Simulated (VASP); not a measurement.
Set up this calculation in VASP 6.6.1, as the native input.

```yaml
Task: single point
Functional: PBE
Potentials_or_basis: VASP PAW PBE potentials, release 64 (Ni)
Cutoff: 600 eV
k_mesh: 20 × 20 × 20
Occupations: gaussian, width 0.1 eV
Spin: no spin polarisation
Dipole_correction: no
Further_INCAR_settings: ALGO = Normal; EDIFF = 1e-06; NBANDS = 11
```

The structure of Ni lies in POSCAR:

```
Ni
1.0
    0.0000000000      1.7557714382      1.7557714382
    1.7557714382      0.0000000000      1.7557714382
    1.7557714382      1.7557714382      0.0000000000
Ni
1
Direct
    0.0000000000      0.0000000000      0.0000000000
```

The input as run:

INCAR

```
SYSTEM = Ni
ALGO = Normal
EDIFF = 1E-6
ENCUT = 600
GGA = PE
GGA_COMPAT = .False.
ISIF = 2
ISMEAR = 0
LASPH = .True.
LCHARG = .False.
LREAL = .False.
LWAVE = .False.
NBANDS = 11
NELM = 120
PREC = Accurate
SIGMA = 0.1
```

KPOINTS

```
k-points
0
Gamma
  20 20 20
  0 0 0
```

Potentials or basis: VASP PAW PBE potentials, release 64 (Ni).

Command:

```bash
$ cat potpaw_PBE.64/Ni/POTCAR > POTCAR
$ mpirun -np 1 vasp_std > vasp.out
```

It gave:

| Property | Result |
| --- | --- |
| Pressure | -0.1 GPa |
| Band gap on the k mesh | zero (bands 5 and 6 overlap by 0.97 eV) |

Caveat: the run has no spin polarisation.

It took 45 s on 1 thread of Intel Xeon 8481C, on a shared host, peak memory 0.15 GiB.
